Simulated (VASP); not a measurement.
# Tm3F (P4/mmm) in VASP: relaxation of cell and atoms with PBE

Aim: the relaxation of cell and atoms of Tm3F with PBE.

Everything below comes from runs of VASP 6.6.1. Logs are shortened: lines on timing, memory, paths and dates and some standing lists are left out, and cuts for length are marked.

## Step 1: The cell of the first run

It takes space group P4/mmm (No. 123, tetragonal). Conventional cell: a = 5.478 Å, b = 5.478 Å, c = 3.393 Å, α = 90.00°, β = 90.00°, γ = 90.00°. Tm (site symmetry 4/mmm) has 10 Tm at 3.22 to 3.39 Å and 4 F at 3.87 Å within 4.2 Å. Within 4.2 Å of Tm (site symmetry mmm) lie 10 Tm at 3.22 to 3.87 Å and 4 F at 3.22 Å. F (site symmetry 4/mmm) has 12 Tm at 3.22 to 3.87 Å and 2 F at 3.39 Å within 4.2 Å.

The cell was generated, and may not be a known phase.

## Step 2: Relaxation of cell and atoms, PBE

The input, INCAR:

```
SYSTEM = Tm3F
ALGO = Normal ; EDIFF = 1E-7
EDIFFG = -0.01 ; ENCUT = 600
GGA = PE ; GGA_COMPAT = .FALSE.
IBRION = 2 ; ISIF = 3
ISMEAR = 0 ; LASPH = .TRUE.
LCHARG = .FALSE. ; LMAXMIX = 6
LREAL = .FALSE. ; LWAVE = .FALSE.
NELM = 200 ; NELMIN = 4
NSW = 100 ; PREC = Accurate
SIGMA = 0.1
```

The input, KPOINTS:

```
k-points
0
G
  8 8 14
  0 0 0
```

The input, POSCAR:

```
Tm3F
1.0
    5.4775791912      0.0000000000      0.0000000000
    0.0000000000      5.4775791912      0.0000000000
    0.0000000000      0.0000000000      3.3926384163
Tm F
3 1
Direct
    0.5000000000      0.5000000000      0.0000000000
    0.5000000000      0.0000000000      0.5000000000
    0.0000000000      0.5000000000      0.5000000000
    0.0000000000      0.0000000000      0.0000000000
```

Potentials or basis: VASP PAW PBE potentials, release 64 (Tm_3, F), 4f in core.

On the command line:

```
$ cat potpaw_PBE.64/Tm_3/POTCAR potpaw_PBE.64/F/POTCAR > POTCAR
$ mpirun -np 1 vasp_std > vasp.out
```

OUTCAR:

```text
SYSTEM = Tm3F
   EDIFF = 1E-7
   EDIFFG = -0.01
   ENCUT = 600
   GGA = PE
   IBRION = 2
   ISIF = 3
   ISMEAR = 0
   LASPH = .TRUE.
   LREAL = .FALSE.
   NELM = 200
   NELMIN = 4
   NSW = 100
   PREC = Accurate

 ion  position               nearest neighbor table
   1  0.500  0.500  0.000-   2 3.22   3 3.22   2 3.22   3 3.22   2 3.22   2 3.22   3 3.22   3 3.22

   2  0.500  0.000  0.500-   1 3.22   1 3.22   1 3.22   1 3.22
   3  0.000  0.500  0.500-   1 3.22   1 3.22   1 3.22   1 3.22
   4  0.000  0.000  0.000-

  LATTYP: Found a simple tetragonal cell.
 ALAT       =     5.4775791912
 C/A-ratio  =     0.6193682095

  Lattice vectors:

 A1 = (   5.4775791912,   0.0000000000,   0.0000000000)
 A2 = (   0.0000000000,   5.4775791912,   0.0000000000)
 A3 = (   0.0000000000,   0.0000000000,   3.3926384163)

Analysis of symmetry for initial positions (statically):
=====================================================================
 Subroutine PRICEL returns:
 Original cell was already a primitive cell.

 Routine SETGRP: Setting up the symmetry group for a
 simple tetragonal supercell.

 Subroutine GETGRP returns: Found 16 space group operations
 (whereof 16 operations were pure point group operations)
 out of a pool of 16 trial point group operations.

The static configuration has the point symmetry D_4h.

Analysis of symmetry for dynamics (positions and initial velocities):
=====================================================================
 Subroutine PRICEL returns:
 Original cell was already a primitive cell.

 Routine SETGRP: Setting up the symmetry group for a
 simple tetragonal supercell.

 Subroutine GETGRP returns: Found 16 space group operations
 (whereof 16 operations were pure point group operations)
 out of a pool of 16 trial point group operations.

The dynamic configuration has the point symmetry D_4h.

 Subroutine INISYM returns: Found 16 space group operations
 (whereof 16 operations are pure point group operations),
 and found     1 'primitive' translations

----------------------------------------------------------------------------------------

                                     Primitive cell

  volume of cell :     101.7923

  direct lattice vectors                    reciprocal lattice vectors
     5.477579191  0.000000000  0.000000000     0.182562399  0.000000000  0.000000000
     0.000000000  5.477579191  0.000000000     0.000000000  0.182562399  0.000000000
     0.000000000  0.000000000  3.392638416     0.000000000  0.000000000  0.294755844

  length of vectors
     5.477579191  5.477579191  3.392638416     0.182562399  0.182562399  0.294755844

  position of ions in fractional coordinates (direct lattice)
     0.500000000  0.500000000  0.000000000
     0.500000000  0.000000000  0.500000000
     0.000000000  0.500000000  0.500000000
     0.000000000  0.000000000  0.000000000

  ion indices of the primitive-cell ions
   primitive index   ion index
                 1           1
                 2           2
                 3           3
                 4           4

----------------------------------------------------------------------------------------

 KPOINTS: k-points

Automatic generation of k-mesh.
 Grid dimensions read from file:
 generate k-points for:    8    8   14

 Generating k-lattice:

  Cartesian coordinates                     Fractional coordinates (reciprocal lattice)
     0.022820300  0.000000000  0.000000000     0.125000000  0.000000000  0.000000000
[... 57 lines left out ...]
   ENCUT  =  600.0 eV  44.10 Ry    6.64 a.u.  10.94 10.94  6.78*2*pi/ulx,y,z
   NELM   =    200;   NELMIN=  4; NELMDL= -5     # of ELM steps
   EDIFF  = 0.1E-06   stopping-criterion for ELM
   LREAL  =      F    real-space projection
   EDIFFG = -.1E-01   stopping-criterion for IOM
   NSW    =    100    number of steps for IOM
   IBRION =      2    ionic relax: 0-MD 1-quasi-New 2-CG
   NFREE  =      1    steps in history (QN), initial steepest desc. (CG)
   ISIF   =      3    stress and relaxation
   ISYM   =      2    0-nonsym 1-usesym 2-fastsym
   POTIM  = 0.5000    time-step for ionic-motion
   TEBEG  =    0.0;   TEEND  =   0.0 temperature during run
   PSTRESS=    0.0 pullay stress
   NELECT =      34.0000    total number of electrons
   NUPDOWN=      -1.0000    fix difference up-down
   EMIN   =  10.00;   EMAX   =-10.00  energy-range for DOS
   EFERMI =   0.00;   METHOD = LEGACY
   ISMEAR =     0;   SIGMA  =   0.10  broadening in eV -4-tet -1-fermi 0-gaus
   EFERMI_NEDOS =   21; number of points for ismear=-14 and -15
   IALGO  =     38    algorithm
   IMIX   =      4    mixing-type and parameters
     AMIX     =   0.40;   BMIX     =  1.00
     AMIX_MAG =   1.60;   BMIX_MAG =  1.00
  volume/ion in A,a.u.               =      25.45       171.73
  Fermi-wavevector in a.u.,A,eV,Ry     =   1.135872  2.146487 17.554316  1.290206
  Thomas-Fermi vector in A             =   2.272577
   LORBIT       =      0    0 simple, 1 ext, 2 COOP (PROOUT), +10 PAW based schemes
   GGA     = PE    functional components
   LHFCALC =     F    Hartree Fock is set to
   AEXX    =    0.0000 exact exchange contribution
   IVDW    =     0    specifies the selected vdW correction
   LEPSILON=     F    determine dielectric tensor
   LRPA    =     F    only Hartree local field effects (RPA)
 conjugate gradient relaxation of ions
 non-spin polarized calculation
 Gauss-broadening in eV      SIGMA  =   0.10
  energy-cutoff  :      600.00
  volume of cell :      101.79
 maximum number of plane-waves:      3430
 NGX is ok and might be reduce to    48

--------------------------------------- Ionic step        1  -------------------------------------------

 number of electron      33.9999994 magnetization

 Free energy of the ion-electron system (eV)
  ---------------------------------------------------
  ext. energy  EPLUGINS =         0.00000000
  ---------------------------------------------------
  free energy    TOTEN  =       -16.95289077 eV

  energy without entropy =      -16.93152863  energy(sigma->0) =      -16.94220970

------------------------ aborting loop because EDIFF is reached ----------------------------------------

  FORCE on cell =-STRESS in cart. coord.  units (eV):
  Direction    XX          YY          ZZ          XY          YZ          ZX
  --------------------------------------------------------------------------------------
  -------------------------------------------------------------------------------------
  Total        0.2481782      0.2481782      0.2271454      0.0000000      0.0000000      0.0000000
  in kB        3.9062437      3.9062437      3.5751934      0.0000000      0.0000000      0.0000000
  external PRESSURE =       3.7958936 kB  Pullay stress =       0.0000000 kB

 VOLUME and BASIS-vectors are now :
 -----------------------------------------------------------------------------
  energy-cutoff  :      600.00
  volume of cell :      101.79
      direct lattice vectors                 reciprocal lattice vectors
     5.477579191  0.000000000  0.000000000     0.182562399  0.000000000  0.000000000
     0.000000000  5.477579191  0.000000000     0.000000000  0.182562399  0.000000000
     0.000000000  0.000000000  3.392638416     0.000000000  0.000000000  0.294755844

 POSITION                                       TOTAL-FORCE (eV/Angst)
 -----------------------------------------------------------------------------------
      2.73879      2.73879      0.00000         0.000000      0.000000      0.000000
      2.73879      0.00000      1.69632         0.000000      0.000000      0.000000
      0.00000      2.73879      1.69632         0.000000      0.000000      0.000000
      0.00000      0.00000      0.00000         0.000000      0.000000      0.000000
 -----------------------------------------------------------------------------------
    total drift:                                0.000000      0.000000     -0.000000

  FREE ENERGIE OF THE ION-ELECTRON SYSTEM (eV)
  ---------------------------------------------------
  free  energy   TOTEN  =       -16.9528907657 eV

  energy  without entropy=      -16.9315286317  energy(sigma->0) =      -16.94220970

--------------------------------------- Ionic step        2  -------------------------------------------

 number of electron      33.9999996 magnetization

 Free energy of the ion-electron system (eV)
  ---------------------------------------------------
  ext. energy  EPLUGINS =         0.00000000
  ---------------------------------------------------
  free energy    TOTEN  =       -16.95403130 eV

  energy without entropy =      -16.93228286  energy(sigma->0) =      -16.94315708

 E-fermi :   2.7583     XC(G=0):  -9.6348

 val. band max:        2.7542867788   @ k =   0.0000   0.0000   0.3571
 cond. band min:       2.7610610603   @ k =   0.3750   0.1250   0.5000
 fundamental gap:      0.0067742815
 Fermi energy:         2.7582800238

 k-point     1 :       0.0000    0.0000    0.0000
  band No.  band energies     occupation
      1     -23.3559      2.00000
      2     -23.3559      2.00000
      3     -23.2223      2.00000
      4     -23.2223      2.00000
      5     -23.0533      2.00000
      6     -23.0153      2.00000
[... 565 lines left out ...]
     20       3.8763      0.00000
     21       4.5332      0.00000

 [... further k-points ...]
[... 5 lines left out ...]
  --------------------------------------------------------------------------------------
  -------------------------------------------------------------------------------------
  Total        0.0343858      0.0343858     -0.0016539      0.0000000      0.0000000      0.0000000
  in kB        0.5365264      0.5365264     -0.0258061      0.0000000      0.0000000      0.0000000
  external PRESSURE =       0.3490822 kB  Pullay stress =       0.0000000 kB

 VOLUME and BASIS-vectors are now :
 -----------------------------------------------------------------------------
  energy-cutoff  :      600.00
  volume of cell :      102.68
      direct lattice vectors                 reciprocal lattice vectors
     5.493974648  0.000000000  0.000000000     0.182017585  0.000000000  0.000000000
     0.000000000  5.493974648 -0.000000000     0.000000000  0.182017585  0.000000000
     0.000000000  0.000000000  3.401932630     0.000000000  0.000000000  0.293950560

 POSITION                                       TOTAL-FORCE (eV/Angst)
 -----------------------------------------------------------------------------------
      2.74699      2.74699     -0.00000         0.000000      0.000000      0.000000
      2.74699      0.00000      1.70097         0.000000      0.000000      0.000000
      0.00000      2.74699      1.70097         0.000000      0.000000      0.000000
      0.00000      0.00000      0.00000         0.000000      0.000000      0.000000
 -----------------------------------------------------------------------------------
    total drift:                                0.000000      0.000000     -0.000000

  FREE ENERGIE OF THE ION-ELECTRON SYSTEM (eV)
  ---------------------------------------------------
  free  energy   TOTEN  =       -16.9540313039 eV

  energy  without entropy=      -16.9322828561  energy(sigma->0) =      -16.94315708

 reached required accuracy - stopping structural energy minimisation
```

Run time: 4 min. Hardware: 1 thread of Intel Xeon 6975P-C (Granite Rapids), shared host; peak memory 0.44 GiB.

Results:

| Item | Value |
| --- | --- |
| Free energy | -16.9540 eV |
| Relaxed volume | 25.67 Å³/atom |
| Relaxed cell | a = 5.494 Å, b = 5.494 Å, c = 3.402 Å, α = 90.00°, β = 90.00°, γ = 90.00° |
| Space group after relaxing (to 0.1 Å) | P4/mmm (No. 123) |
| Energy gained by relaxing | 0.3 meV/atom |
| Ionic steps | 2 |
| Pressure after relaxing | 0.0 GPa |
| Band gap on the k mesh | zero (bands 17 and 18 overlap by 0.91 eV) |

The path:
| step | energy change (eV) | largest force (eV/Å) | pressure (GPa) | volume (Å³) |
| --- | --- | --- | --- | --- |
| 1 | 0.0000 | 0.0000 | 0.38 | 101.79 |
| 2 | -0.0011 | 0.0000 | 0.03 | 102.68 |

Final structure:
```
Tm F
1.0
     5.49397    0.00000    0.00000
     0.00000    5.49397    0.00000
     0.00000    0.00000    3.40193
Tm F
3 1
Direct
  0.50000 0.50000 0.00000
  0.50000 0.00000 0.50000
  0.00000 0.50000 0.50000
  0.00000 0.00000 0.00000
```

Caveat: spin-orbit coupling is left out, which moves the levels of the heavy elements; the 4f electrons are frozen in the core, so they carry no moment and show no levels; the run has no spin polarisation.
